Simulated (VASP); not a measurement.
The system is V.

```
CELL_PARAMETERS angstrom
0.00000 2.73348 2.73348
2.73348 0.00000 2.73348
2.73348 2.73348 0.00000
ATOMIC_POSITIONS crystal
V 0.00000 0.00000 0.00000
V 0.25000 0.25000 0.25000
```

This isn't the form of V at room conditions, which is bcc.

Base run:

```yaml
Program: VASP 6.6.1
Functional: PBE
Potentials_or_basis: VASP PAW PBE potentials, release 64 (V_sv)
Cutoff: 520 eV
k_mesh: 10 × 10 × 10
Occupations: fermi-dirac, width 0.08 eV
Spin: collinear spin, ferromagnetic start
Starting_moments: "[1.5, 1.5] μB"
```

Its results: pressure 0.3 GPa; net moment 3.75 μB per cell; site moments V +1.70 μB.

The run is repeated on the same cell with these changes: functional from PBE to LDA; potentials or basis from VASP PAW PBE potentials, release 64 (V_sv) to VASP PAW LDA potentials, release 64 (V_sv). What comes out?

Pressure -9.2 GPa; net moment 2.07 μB per cell; site moments V +0.94 μB.

Caveats: the cell stands under tension (at least some runs).

Cost: two timed runs behind this (inputs of 2 atoms) took 3 min of wall time each, on one MPI rank of AMD EPYC (Zen 3). Launch command: `mpirun -np 1 vasp_std > vasp.out`. The hosts were shared, so the times are rough.
